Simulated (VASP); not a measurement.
Input of a VASP 6.6.1 run:

File INCAR:

```
SYSTEM = CsCmO2
ALGO = Normal ; EDIFF = 1E-6
ENCUT = 520 ; GGA = PE
ISIF = 2 ; ISMEAR = 0
ISPIN = 2 ; LASPH = .True.
LCHARG = .True. ; LELF = .True.
LMAXMIX = 6 ; LORBIT = 11
LREAL = .False. ; LVHAR = .True.
LWAVE = .False. ; MAGMOM = 0 7.01 0 0
NBANDS = 32 ; NELM = 150
PREC = Accurate ; SIGMA = 0.05
```

Contents of KPOINTS:

```
k-points
0
Gamma
  8 8 8
  0 0 0
```

POSCAR

```
CsCmO2
1.0
    1.8355701010      1.0597668919      6.9319947067
   -1.8355701010      1.0597668919      6.9319947067
    0.0000000000     -2.1195337838      6.9319947067
Cs Cm O
1 1 2
Direct
    0.5000000000      0.5000000000      0.5000000000
    0.0000000000      0.0000000000      0.0000000000
    0.2770917989      0.2770917989      0.2770917989
    0.7229082011      0.7229082011      0.7229082011
```

Potentials or basis: VASP PAW PBE potentials, release 64 (Cs_sv, Cm, O).

The run is started by

```console
$ cat potpaw_PBE.64/Cs_sv/POTCAR potpaw_PBE.64/Cm/POTCAR potpaw_PBE.64/O/POTCAR > POTCAR
$ mpirun -np 1 vasp_std > vasp.out
```

**Question.** Estimate the net moment.

**Answer.** 7.00 μB per cell.

**Question.** Predict the band gap on the k mesh.

**Answer.** 0.85 eV (least direct gap 1.14 eV).

Stress tensor (GPa, compression positive):
```
-0.15  0.00  0.00
 0.00 -0.15  0.00
 0.00  0.00  0.00
```

Caveat: the magnetic or orbital state may not be the lowest; spin-orbit coupling is left out, which moves the levels of the heavy elements. A k mesh can miss the band edges.

Timing: the PBE single point behind this (4 atoms in its input) took 16 min (wall time) on one MPI rank of AMD EPYC 9R45 (Zen 5). The host was shared with other jobs, which can slow a run.
